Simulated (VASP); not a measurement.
The system is CuO2.

```
CELL_PARAMETERS angstrom
1.41261 -5.21075 0.00000
1.41261 5.21075 0.00000
0.00000 0.00000 4.34342
ATOMIC_POSITIONS crystal
Cu 0.16725 0.83275 0.75000
Cu 0.83275 0.16725 0.25000
O 0.78897 0.21103 0.75000
O 0.21103 0.78897 0.25000
O 0.55149 0.44851 0.75000
O 0.44851 0.55149 0.25000
```

| Property | Result |
| --- | --- |
| Program | VASP 6.6.1 |
| Task | relaxation of cell and atoms |
| Functional | PBEsol |
| Potentials or basis | VASP PAW PBE potentials, release 64 (Cu, O) |
| Cutoff | 800 eV |
| k mesh | 10 × 10 × 6 |
| Occupations | fermi-dirac, width 0.05 eV |
| Spin | no spin polarisation |

At the start: pressure -7.8 GPa; volume 10.66 Å³/atom.

**Question.** Where does the relaxation end?

**Answer.** Over 29 steps the energy falls by 41.8 meV/atom and the volume is 9.17 Å³/atom (-14.0 %); space group Cmcm (No. 63, to 0.1 Å) before and after.

Step by step:
| step | energy change (eV) | largest force (eV/Å) | pressure (GPa) | volume (Å³) |
| --- | --- | --- | --- | --- |
| 1 | 0.0000 | 0.4334 | -7.82 | 63.94 |
| 2 | -0.0080 | 0.7997 | 7.54 | 59.25 |
| 3 | -0.0709 | 0.2663 | -0.55 | 61.44 |
| 4 | -0.0847 | 0.2035 | -0.46 | 60.91 |
| 5 | -0.1094 | 0.2643 | 0.26 | 59.33 |
| 6 | -0.0965 | 0.5969 | 4.35 | 56.17 |
| 7 | -0.1136 | 0.3822 | 1.44 | 58.10 |
| 8 | -0.1239 | 0.2346 | 0.67 | 58.00 |
| 9 | -0.1416 | 0.2438 | -1.26 | 57.66 |
| 10 | -0.1475 | 0.7063 | -3.85 | 56.95 |
| 11 | -0.1523 | 0.7151 | -3.85 | 56.83 |
| 12 | -0.1671 | 0.7428 | -3.71 | 56.46 |
| 13 | -0.1934 | 0.8022 | -3.14 | 55.72 |
| 14 | -0.1490 | 0.9014 | 0.05 | 54.18 |
| 15 | -0.1987 | 0.8200 | -2.77 | 55.44 |
| 16 | -0.1996 | 0.8334 | -2.52 | 55.27 |
| 17 | -0.2122 | 0.7247 | -2.01 | 55.15 |
| 18 | -0.2385 | 0.3879 | -0.30 | 54.78 |
| 19 | -0.2354 | 0.3404 | 3.68 | 54.05 |
| 20 | -0.2466 | 0.0947 | 1.44 | 54.45 |
| 21 | -0.2484 | 0.0913 | 0.88 | 54.60 |
| 22 | -0.2498 | 0.0848 | -0.16 | 54.90 |
| 23 | -0.2501 | 0.0688 | -0.08 | 54.91 |
| 24 | -0.2508 | 0.0320 | 0.06 | 54.92 |
| 25 | -0.2509 | 0.0344 | 0.21 | 54.93 |
| 26 | -0.2510 | 0.0109 | -0.05 | 55.00 |
| 27 | -0.2510 | 0.0069 | -0.10 | 55.01 |
| 28 | -0.2510 | 0.0080 | -0.07 | 55.00 |
| 29 | -0.2510 | 0.0073 | -0.05 | 55.01 |

Final structure:
```cif
data_structure
_symmetry_space_group_name_H-M 'P 1'
_symmetry_Int_Tables_number 1
_cell_length_a 5.2029
_cell_length_b 5.2029
_cell_length_c 3.7234
_cell_angle_alpha 90.000
_cell_angle_beta 90.000
_cell_angle_gamma 146.925
_cell_volume 55.01
loop_
_atom_site_label
_atom_site_type_symbol
_atom_site_fract_x
_atom_site_fract_y
_atom_site_fract_z
_atom_site_occupancy
Cu1 Cu 0.15657 0.84343 0.75000 1
Cu2 Cu 0.84343 0.15657 0.25000 1
O1 O 0.79307 0.20693 0.75000 1
O2 O 0.20693 0.79307 0.25000 1
O3 O 0.52853 0.47147 0.75000 1
O4 O 0.47147 0.52853 0.25000 1
```

Caveat: the PAW data sets were made with another functional, which shifts forces and pressure a little.

Time and hardware: the PBEsol cell relaxation behind this (6 atoms in its input) took 15 min of wall time on 8 MPI ranks of Intel Xeon 6975P-C (Granite Rapids). Launch command: `mpirun -np 8 vasp_std > vasp.out`. The host was shared, so the time is rough.
